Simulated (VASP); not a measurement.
# HfH3Cl in VASP: further runs

HfH3Cl is run at these levels: PBE; tasks: relaxation of cell and atoms.

Program: VASP 6.6.1. These are calculated values, not measurements. Logs are shortened: lines on timing, memory, paths and dates and some standing lists are left out, and cuts for length are marked.

## (1) The cell of the first run

The structure is cubic, space group Pm-3m (No. 221). Conventional cell: a = 3.870 Å, b = 3.870 Å, c = 3.870 Å, α = 90.00°, β = 90.00°, γ = 90.00°. Within 3.6 Å of Hf (site symmetry m-3m) lie 12 H at 2.74 Å and 8 Cl at 3.35 Å. H (site symmetry 4/mmm) has 2 Cl at 1.94 Å within 2.6 Å. Within 2.6 Å of Cl (site symmetry m-3m) lie 6 H at 1.94 Å.

The cell was generated, and may not be a known phase.

## (2) Relaxation of cell and atoms, PBE

Input file INCAR:

```
ALGO = Normal
EDIFF = 1E-7
EDIFFG = -0.08
ENCUT = 500
GGA = PE
GGA_COMPAT = False
IBRION = 2
ISIF = 3
ISMEAR = 0
LASPH = True
LCHARG = False
LREAL = False
LWAVE = False
NELM = 120
NELMIN = 4
NSW = 36
PREC = Accurate
SIGMA = 0.15
```

Input file KPOINTS:

```
k-points
0
Gamma
  3 3 3
```

Input file POSCAR:

```
HfH3Cl
1.0
    3.8704751600      0.0000000000      0.0000000000
    0.0000000000      3.8704751600      0.0000000000
    0.0000000000      0.0000000000      3.8704751600
Hf H Cl
1 3 1
Direct
    0.5000000000      0.5000000000      0.5000000000
    0.5000000000      0.0000000000      0.0000000000
    0.0000000000      0.5000000000      0.0000000000
    0.0000000000      0.0000000000      0.5000000000
    0.0000000000      0.0000000000      0.0000000000
```

Potentials or basis: VASP PAW PBE potentials, release 64 (Hf_pv, H, Cl).

On the command line:

```bash
$ cat potpaw_PBE.64/Hf_pv/POTCAR potpaw_PBE.64/H/POTCAR potpaw_PBE.64/Cl/POTCAR > POTCAR
$ mpirun -np 1 vasp_std > vasp.out
```

OUTCAR:

```text
EDIFF = 1E-7
   EDIFFG = -0.08
   ENCUT = 500
   GGA = PE
   IBRION = 2
   ISIF = 3
   ISMEAR = 0
   LASPH = True
   LREAL = False
   NELM = 120
   NELMIN = 4
   NSW = 36
   PREC = Accurate

 ion  position               nearest neighbor table
   1  0.500  0.500  0.500-
   2  0.500  0.000  0.000-
   3  0.000  0.500  0.000-
   4  0.000  0.000  0.500-
   5  0.000  0.000  0.000-

  LATTYP: Found a simple cubic cell.
 ALAT       =     3.8704751600

  Lattice vectors:

 A1 = (   3.8704751600,   0.0000000000,   0.0000000000)
 A2 = (   0.0000000000,   3.8704751600,   0.0000000000)
 A3 = (   0.0000000000,   0.0000000000,   3.8704751600)

Analysis of symmetry for initial positions (statically):
=====================================================================
 Subroutine PRICEL returns:
 Original cell was already a primitive cell.

 Routine SETGRP: Setting up the symmetry group for a
 simple cubic supercell.

 Subroutine GETGRP returns: Found 48 space group operations
 (whereof 48 operations were pure point group operations)
 out of a pool of 48 trial point group operations.

The static configuration has the point symmetry O_h .

Analysis of symmetry for dynamics (positions and initial velocities):
=====================================================================
 Subroutine PRICEL returns:
 Original cell was already a primitive cell.

 Routine SETGRP: Setting up the symmetry group for a
 simple cubic supercell.

 Subroutine GETGRP returns: Found 48 space group operations
 (whereof 48 operations were pure point group operations)
 out of a pool of 48 trial point group operations.

The dynamic configuration has the point symmetry O_h .

 Subroutine INISYM returns: Found 48 space group operations
 (whereof 48 operations are pure point group operations),
 and found     1 'primitive' translations

----------------------------------------------------------------------------------------

                                     Primitive cell

  volume of cell :      57.9820

  direct lattice vectors                    reciprocal lattice vectors
     3.870475160  0.000000000  0.000000000     0.258366211  0.000000000  0.000000000
     0.000000000  3.870475160  0.000000000     0.000000000  0.258366211  0.000000000
     0.000000000  0.000000000  3.870475160     0.000000000  0.000000000  0.258366211

  length of vectors
     3.870475160  3.870475160  3.870475160     0.258366211  0.258366211  0.258366211

  position of ions in fractional coordinates (direct lattice)
     0.500000000  0.500000000  0.500000000
     0.500000000  0.000000000  0.000000000
     0.000000000  0.500000000  0.000000000
     0.000000000  0.000000000  0.500000000
     0.000000000  0.000000000  0.000000000

  ion indices of the primitive-cell ions
   primitive index   ion index
                 1           1
                 2           2
                 3           3
                 4           4
                 5           5

----------------------------------------------------------------------------------------

 KPOINTS: k-points

Automatic generation of k-mesh.
 Grid dimensions read from file:
 generate k-points for:    3    3    3

 Generating k-lattice:

  Cartesian coordinates                     Fractional coordinates (reciprocal lattice)
     0.086122070  0.000000000  0.000000000     0.333333333  0.000000000  0.000000000
     0.000000000  0.086122070  0.000000000     0.000000000  0.333333333  0.000000000
     0.000000000  0.000000000  0.086122070     0.000000000  0.000000000  0.333333333

  Length of vectors
     0.086122070  0.086122070  0.086122070

  Shift w.r.t. Gamma in fractional coordinates (k-lattice)
     0.000000000  0.000000000  0.000000000

 Subroutine IBZKPT returns following result:
 ===========================================

 Found      4 irreducible k-points:

 Following reciprocal coordinates:
            Coordinates               Weight
  0.000000  0.000000  0.000000      1.000000
  0.333333  0.000000  0.000000      6.000000
  0.333333  0.333333  0.000000     12.000000
  0.333333  0.333333  0.333333      8.000000
   k-points           NKPTS =      4   k-points in BZ     NKDIM =      4   number of bands    NBANDS=     14
   number of dos      NEDOS =    301   number of ions     NIONS =      5
   total plane-waves  NPLWV =  21952
   dimension x,y,z NGX =    28 NGY =   28 NGZ =   28
   dimension x,y,z NGXF=    56 NGYF=   56 NGZF=   56
   ions per type =               1   3   1
   NGX,Y,Z   is equivalent  to a cutoff of  12.03, 12.03, 12.03 a.u.
   NGXF,Y,Z  is equivalent  to a cutoff of  24.05, 24.05, 24.05 a.u.
 SYSTEM =  unknown system
   PREC   = accura    normal or accurate (medium, high low for compatibility)
   ISTART =      0    job   : 0-new  1-cont  2-samecut
   ICHARG =      2    charge: 1-file 2-atom 10-const
   ISPIN  =      1    spin polarized calculation?
   LNONCOLLINEAR =      F non collinear calculations
   LSORBIT =      F    spin-orbit coupling
   LASPH  =      T    aspherical Exc in radial PAW
   ENCUT  =  500.0 eV  36.75 Ry    6.06 a.u.   7.06  7.06  7.06*2*pi/ulx,y,z
   NELM   =    120;   NELMIN=  4; NELMDL= -5     # of ELM steps
   EDIFF  = 0.1E-06   stopping-criterion for ELM
   LREAL  =      F    real-space projection
   EDIFFG = -.8E-01   stopping-criterion for IOM
   NSW    =     36    number of steps for IOM
   IBRION =      2    ionic relax: 0-MD 1-quasi-New 2-CG
   NFREE  =      1    steps in history (QN), initial steepest desc. (CG)
   ISIF   =      3    stress and relaxation
   ISYM   =      2    0-nonsym 1-usesym 2-fastsym
   POTIM  = 0.5000    time-step for ionic-motion
   TEBEG  =    0.0;   TEEND  =   0.0 temperature during run
   PSTRESS=    0.0 pullay stress
   NELECT =      20.0000    total number of electrons
   NUPDOWN=      -1.0000    fix difference up-down
   EMIN   =  10.00;   EMAX   =-10.00  energy-range for DOS
   EFERMI =   0.00;   METHOD = LEGACY
   ISMEAR =     0;   SIGMA  =   0.15  broadening in eV -4-tet -1-fermi 0-gaus
   EFERMI_NEDOS =   21; number of points for ismear=-14 and -15
   IALGO  =     38    algorithm
   IMIX   =      4    mixing-type and parameters
     AMIX     =   0.40;   BMIX     =  1.00
     AMIX_MAG =   1.60;   BMIX_MAG =  1.00
  volume/ion in A,a.u.               =      11.60        78.26
  Fermi-wavevector in a.u.,A,eV,Ry     =   1.148120  2.169632 17.934916  1.318179
  Thomas-Fermi vector in A             =   2.284796
   LORBIT       =      0    0 simple, 1 ext, 2 COOP (PROOUT), +10 PAW based schemes
   GGA     = PE    functional components
   LHFCALC =     F    Hartree Fock is set to
   AEXX    =    0.0000 exact exchange contribution
   IVDW    =     0    specifies the selected vdW correction
   LEPSILON=     F    determine dielectric tensor
   LRPA    =     F    only Hartree local field effects (RPA)
 conjugate gradient relaxation of ions
 non-spin polarized calculation
 Gauss-broadening in eV      SIGMA  =   0.15
  energy-cutoff  :      500.00
  volume of cell :       57.98
 maximum number of plane-waves:      1478
   NGX = 15   NGY = 15   NGZ = 15

--------------------------------------- Ionic step        1  -------------------------------------------

 number of electron      19.9999997 magnetization

 Free energy of the ion-electron system (eV)
  ---------------------------------------------------
  ext. energy  EPLUGINS =         0.00000000
  ---------------------------------------------------
  free energy    TOTEN  =       -15.15779161 eV

  energy without entropy =      -15.06816802  energy(sigma->0) =      -15.11297982

------------------------ aborting loop because EDIFF is reached ----------------------------------------

  FORCE on cell =-STRESS in cart. coord.  units (eV):
  Direction    XX          YY          ZZ          XY          YZ          ZX
  --------------------------------------------------------------------------------------
  -------------------------------------------------------------------------------------
  Total       -1.4429491     -1.4429491     -1.4429491      0.0000000      0.0000000     -0.0000000
  in kB      -39.8720648    -39.8720648    -39.8720648      0.0000000      0.0000000     -0.0000000
  external PRESSURE =     -39.8720648 kB  Pullay stress =       0.0000000 kB
[... 24 lines left out ...]
  energy  without entropy=      -15.0681680165  energy(sigma->0) =      -15.11297982

--------------------------------------- Ionic step        2  -------------------------------------------

 number of electron      20.0000008 magnetization

 E-fermi :   5.2614     XC(G=0): -10.4213

 val. band max:        5.2169498474   @ k =   0.3333   0.3333   0.3333
 cond. band min:       5.3237147906   @ k =   0.3333   0.3333   0.0000
 fundamental gap:      0.1067649433
 Fermi energy:         5.2614236053

 k-point     1 :       0.0000    0.0000    0.0000
  band No.  band energies     occupation
      1     -26.9925      2.00000
      2     -26.9925      2.00000
      3     -26.9924      2.00000
      4     -13.8548      2.00000
      5      -1.1786      2.00000
      6      -1.1786      2.00000
      7      -1.1786      2.00000
      8      -0.4154      2.00000
      9       0.5029      2.00000
     10       0.5029      2.00000
     11       6.7134      0.00000
     12       6.7134      0.00000
     13       6.8301      0.00000
     14       6.8301      0.00000
[... 85 lines left out ...]
  energy  without entropy=      -15.1273236440  energy(sigma->0) =      -15.16695401

--------------------------------------- Ionic step        3  -------------------------------------------

 number of electron      19.9999996 magnetization

 Free energy of the ion-electron system (eV)
  ---------------------------------------------------
  ext. energy  EPLUGINS =         0.00000000
  ---------------------------------------------------
  free energy    TOTEN  =       -15.23142851 eV

  energy without entropy =      -15.16834167  energy(sigma->0) =      -15.19988509

 E-fermi :   5.7152     XC(G=0): -10.6500

 val. band max:        5.6384261003   @ k =   0.3333   0.3333   0.3333
 cond. band min:       5.8236244898   @ k =   0.3333   0.3333   0.0000
 fundamental gap:      0.1851983895
 Fermi energy:         5.7152052178

 k-point     1 :       0.0000    0.0000    0.0000
  band No.  band energies     occupation
      1     -26.3745      2.00000
      2     -26.3745      2.00000
      3     -26.3745      2.00000
      4     -13.8118      2.00000
      5      -0.9965      2.00000
      6      -0.9965      2.00000
      7      -0.9965      2.00000
      8       0.0243      2.00000
      9       0.6830      2.00000
     10       0.6830      2.00000
     11       7.2662      0.00000
     12       7.2662      0.00000
     13       7.3987      0.00000
     14       7.3987      0.00000
[... 81 lines left out ...]
  FREE ENERGIE OF THE ION-ELECTRON SYSTEM (eV)
  ---------------------------------------------------
  free  energy   TOTEN  =       -15.2314285054 eV

  energy  without entropy=      -15.1683416693  energy(sigma->0) =      -15.19988509

 reached required accuracy - stopping structural energy minimisation
```

It took 26 s on 1 thread of Intel Xeon 8481C, shared host; peak memory 0.16 GiB.

Results:

- Free energy: -15.2314 eV
- Relaxed volume: 10.57 Å³/atom
- Relaxed cell: a = 3.753 Å, b = 3.753 Å, c = 3.753 Å, α = 90.00°, β = 90.00°, γ = 90.00°
- Space group after relaxing (to 0.1 Å): Pm-3m (No. 221)
- Energy gained by relaxing: 14.7 meV/atom
- Ionic steps: 3
- Pressure after relaxing: -0.3 GPa
- Band gap on the k mesh: zero (bands 10 and 11 overlap by 0.48 eV)

The path:
| step | energy change (eV) | largest force (eV/Å) | pressure (GPa) | volume (Å³) |
| --- | --- | --- | --- | --- |
| 1 | 0.0000 | 0.0000 | -3.99 | 57.98 |
| 2 | -0.0488 | 0.0000 | -2.51 | 55.59 |
| 3 | -0.0736 | 0.0000 | -0.30 | 52.85 |

Final structure:
```cif
data_structure
_symmetry_space_group_name_H-M 'P 1'
_symmetry_Int_Tables_number 1
_cell_length_a 3.7527
_cell_length_b 3.7527
_cell_length_c 3.7527
_cell_angle_alpha 90.000
_cell_angle_beta 90.000
_cell_angle_gamma 90.000
_cell_volume 52.85
loop_
_atom_site_label
_atom_site_type_symbol
_atom_site_fract_x
_atom_site_fract_y
_atom_site_fract_z
_atom_site_occupancy
Hf1 Hf 0.50000 0.50000 0.50000 1
H1 H 0.50000 0.00000 0.00000 1
H2 H 0.00000 0.50000 0.00000 1
H3 H 0.00000 0.00000 0.50000 1
Cl1 Cl 0.00000 0.00000 0.00000 1
```

Caveat: the k points lie up to 0.56 Å⁻¹ apart in the final cell; spin-orbit coupling is left out, which moves the levels of the heavy elements.

## (3) Relaxation of cell and atoms, PBE

This run uses another cell than the first one, of 11.74 Å³/atom.

Input file INCAR:

```
SYSTEM = HfH3Cl
  PREC = Accurate
  ENCUT = 500
  EDIFF = 1E-7
  ISMEAR = 0
  SIGMA = 0.15
  LREAL = .FALSE.
  LASPH = .TRUE.
  NELM = 120
  ALGO = Normal
  ISIF = 3
  LWAVE = .FALSE.
  LCHARG = .FALSE.
  GGA = PE
  IBRION = 2
  NSW = 36
  EDIFFG = -0.08
  GGA_COMPAT = .FALSE.
  NELMIN = 4
```

Input file KPOINTS:

```
Automatic mesh
0
G
  3 3 3
  0 0 0
```

Input file POSCAR:

```
HfH3Cl
1.0
    2.7306483900     -2.7636098800      0.0000000000
    2.7306483900      2.7636098800      0.0000000000
    0.0000000000      0.0000000000      3.8904785900
Hf H Cl
1 3 1
Direct
    0.5000000000      0.5000000000      0.0000000000
    0.0000000000      0.0000000000      0.0000000000
    0.0000000000      0.5000000000      0.5000000000
    0.5000000000      0.0000000000      0.5000000000
    0.0000000000      0.0000000000      0.5000000000
```

Potentials or basis: VASP PAW PBE potentials, release 64 (Hf_pv, H, Cl).

On the command line:

```bash
$ cat potpaw_PBE.64/Hf_pv/POTCAR potpaw_PBE.64/H/POTCAR potpaw_PBE.64/Cl/POTCAR > POTCAR
$ mpirun -np 1 vasp_std > vasp.out
```

Wall time 3.9 min (1 thread of Intel Xeon (Emerald Rapids), shared host); peak memory 0.17 GiB.

Results (log left out):

```yaml
Free_energy: -18.1579 eV
Relaxed_volume: 11.12 Å³/atom
Relaxed_cell: a = 3.365 Å, b = 3.365 Å, c = 5.187 Å, α = 90.00°, β = 90.00°, γ = 108.77°
Space_group_after_relaxing_to_0.1_Å: Cmmm (No. 65)
Energy_gained_by_relaxing: 603.5 meV/atom
Ionic_steps: 29
Pressure_after_relaxing: -0.7 GPa
Band_gap_on_the_k_mesh: zero (bands 10 and 11 overlap by 0.51 eV)
```

Stress tensor (GPa, compression positive):
```
-0.99  0.00  0.00
 0.00 -0.53  0.00
 0.00  0.00 -0.63
```

The path:
| step | energy change (eV) | largest force (eV/Å) | pressure (GPa) | volume (Å³) |
| --- | --- | --- | --- | --- |
| 1 | 0.0000 | 0.0000 | -4.36 | 58.72 |
| 2 | -0.0620 | 0.0000 | -2.79 | 56.04 |
| 3 | -0.0975 | 0.0000 | -0.22 | 52.82 |
| 4 | -0.0982 | 0.0000 | 0.27 | 52.29 |
| 5 | -0.1490 | 0.0000 | 0.93 | 51.70 |
| 6 | -0.5710 | 0.0000 | 3.98 | 49.86 |
| 7 | -1.8753 | 0.0000 | 8.32 | 45.90 |
| 8 | -0.2112 | 0.0000 | 57.12 | 37.14 |
| 9 | -2.1625 | 0.0000 | 19.11 | 43.01 |
| 10 | -2.1643 | 0.0000 | 19.27 | 42.99 |
| 11 | -2.1684 | 0.0000 | 19.76 | 42.92 |
| 12 | -2.1701 | 0.0000 | 20.79 | 42.77 |
| 13 | -2.1757 | 0.0000 | 20.68 | 42.81 |
| 14 | -2.1925 | 0.0000 | 20.33 | 42.92 |
| 15 | -2.2251 | 0.0000 | 19.67 | 43.15 |
| 16 | -2.2874 | 0.0000 | 18.37 | 43.61 |
| 17 | -2.4000 | 0.0000 | 15.92 | 44.54 |
| 18 | -2.5829 | 0.0000 | 11.58 | 46.42 |
| 19 | -2.8113 | 0.0000 | 4.72 | 50.31 |
| 20 | -2.8853 | 0.0000 | -3.45 | 58.58 |
| 21 | -2.8980 | 0.0000 | -1.97 | 56.60 |
| 22 | -2.8989 | 0.0000 | -1.51 | 56.03 |
| 23 | -2.9125 | 0.0000 | -1.28 | 55.98 |
| 24 | -2.9534 | 0.0000 | -0.54 | 55.79 |
| 25 | -2.9934 | 0.0000 | 1.12 | 55.32 |
| 26 | -3.0076 | 0.0000 | 0.14 | 55.84 |
| 27 | -3.0089 | 0.0000 | -0.24 | 56.07 |
| 28 | -3.0140 | 0.0000 | -0.44 | 55.88 |
| 29 | -3.0173 | 0.0000 | -0.72 | 55.60 |

Final structure:
```
Hf H Cl
1.0
     1.95930   -2.73544    0.00000
     1.95930    2.73544    0.00000
     0.00000    0.00000    5.18670
Hf H Cl
1 3 1
Cartesian
  1.9593 0.0000 0.0000
  0.0000 0.0000 0.0000
  0.9797 1.3677 2.5933
  0.9797 -1.3677 2.5933
  0.0000 0.0000 2.5933
```

Levels at points of the mesh, in eV from the Fermi level:
```csv
k point,band 6,band 7,band 8,band 9,band 10,band 11,band 12,band 13,band 14
"(0.00, 0.00, 0.00)",-7.09,-5.91,-5.91,-2.90,-2.71,-0.14,0.85,1.21,1.58
```

Caveat: the k points lie up to 0.66 Å⁻¹ apart in the final cell, too coarse for converged energies and pressures of a metal; a cell axis changed by over 15 % at a fixed basis, so the end point is rough; spin-orbit coupling is left out, which moves the levels of the heavy elements.

## (4) Relaxation of cell and atoms, PBE

This run uses another cell than the first one, of 13.58 Å³/atom.

Input file INCAR:

```
  PREC = Accurate
  ENCUT = 500
  EDIFF = 1E-7
  ISMEAR = 0
  SIGMA = 0.15
  LREAL = F
  LASPH = T
  NELM = 120
  ALGO = Normal
  ISIF = 3
  LWAVE = F
  LCHARG = F
  GGA = PE
  IBRION = 2
  NSW = 36
  EDIFFG = -0.08
  GGA_COMPAT = F
  NELMIN = 4
```

Input file KPOINTS:

```
Automatic mesh
0
Gamma
  3 3 3
```

Input file POSCAR:

```
HfH3Cl
1.0
    4.0800000000      0.0000000000      0.0000000000
    0.0000000000      4.0800000000      0.0000000000
    0.0000000000      0.0000000000      4.0800000000
Hf H Cl
1 3 1
Direct
    0.0000000000      0.0000000000      0.0000000000
    0.5000000000      0.0000000000      0.0000000000
    0.0000000000      0.5000000000      0.0000000000
    0.0000000000      0.0000000000      0.5000000000
    0.5000000000      0.5000000000      0.5000000000
```

On the command line:

```bash
$ cat potpaw_PBE.64/Hf_pv/POTCAR potpaw_PBE.64/H/POTCAR potpaw_PBE.64/Cl/POTCAR > POTCAR
$ mpirun -np 1 vasp_std > vasp.out
```

Wall time 25 s (1 thread of Intel Xeon 8481C, shared host); peak memory 0.17 GiB.

It converged, with:

| Item | Value |
| --- | --- |
| Free energy | -23.0745 eV |
| Relaxed volume | 11.48 Å³/atom |
| Relaxed cell | a = 3.858 Å, b = 3.858 Å, c = 3.858 Å, α = 90.00°, β = 90.00°, γ = 90.00° |
| Space group after relaxing (to 0.1 Å) | Pm-3m (No. 221) |
| Energy gained by relaxing | 75.4 meV/atom |
| Ionic steps | 3 |
| Pressure after relaxing | -0.4 GPa |
| Band gap on the k mesh | 2.81 eV |

Step by step:
| step | energy change (eV) | largest force (eV/Å) | pressure (GPa) | volume (Å³) |
| --- | --- | --- | --- | --- |
| 1 | 0.0000 | 0.0000 | -9.80 | 67.92 |
| 2 | -0.3436 | 0.0000 | -3.57 | 60.07 |
| 3 | -0.3771 | 0.0000 | -0.35 | 57.42 |

Final structure:
```
CELL_PARAMETERS angstrom
3.85794 0.00000 0.00000
0.00000 3.85794 0.00000
0.00000 0.00000 3.85794
ATOMIC_POSITIONS crystal
Hf 0.00000 0.00000 0.00000
H 0.50000 0.00000 0.00000
H 0.00000 0.50000 0.00000
H 0.00000 0.00000 0.50000
Cl 0.50000 0.50000 0.50000
```

Levels at points of the mesh, in eV from the valence-band top:
```csv
k point,band 8,band 9,band 10,band 11,band 12,band 13
"(0.00, 0.00, 0.00)",-1.48,-1.48,-1.48,3.87,3.87,3.87
```

Caveat: the k points lie up to 0.54 Å⁻¹ apart in the final cell; the volume moved by over 15 % at a fixed basis, so the end points are rough; spin-orbit coupling is left out, which moves the levels of the heavy elements; an odd mesh through Γ misses points on the zone boundary, where band edges can lie.

## (5) Overview

| cell | gap on the mesh (eV) | pressure (GPa) | relaxed volume (Å³/atom) |
| --- | --- | --- | --- |
| relaxed from a = 3.870 Å, 5 atoms, atomic positions A | none | -0.3 | 10.57 |
| relaxed from a = 3.885, b = 3.885, c = 3.890 Å, angles 90.0, 90.0, 90.7°, 5 atoms, atomic positions A | none | -0.7 | - |
| relaxed from a = 4.080 Å, 5 atoms, atomic positions B | 2.81 | -0.4 | 11.48 |

Alike in all rows: task relaxation of cell and atoms; level PBE; potentials or basis VASP PAW PBE potentials, release 64 (Hf_pv, H, Cl); no spin polarisation; k mesh 3 × 3 × 3; cutoff (eV) 500; smearing gaussian 0.15 eV.

Caveats: all runs use coarse meshes; spin-orbit coupling is left out, which moves the levels of the heavy elements; a cell axis changed by over 15 % at a fixed basis, so the end point is rough (at least some runs); the volume moved by over 15 % at a fixed basis, so the end points are rough (at least some runs); an odd mesh through Γ misses points on the zone boundary, where band edges can lie (at least some runs).

Absolute energies hang on the potentials; compare differences alone.

The gap in the log of VASP goes by the Fermi energy; the results here count the filled bands.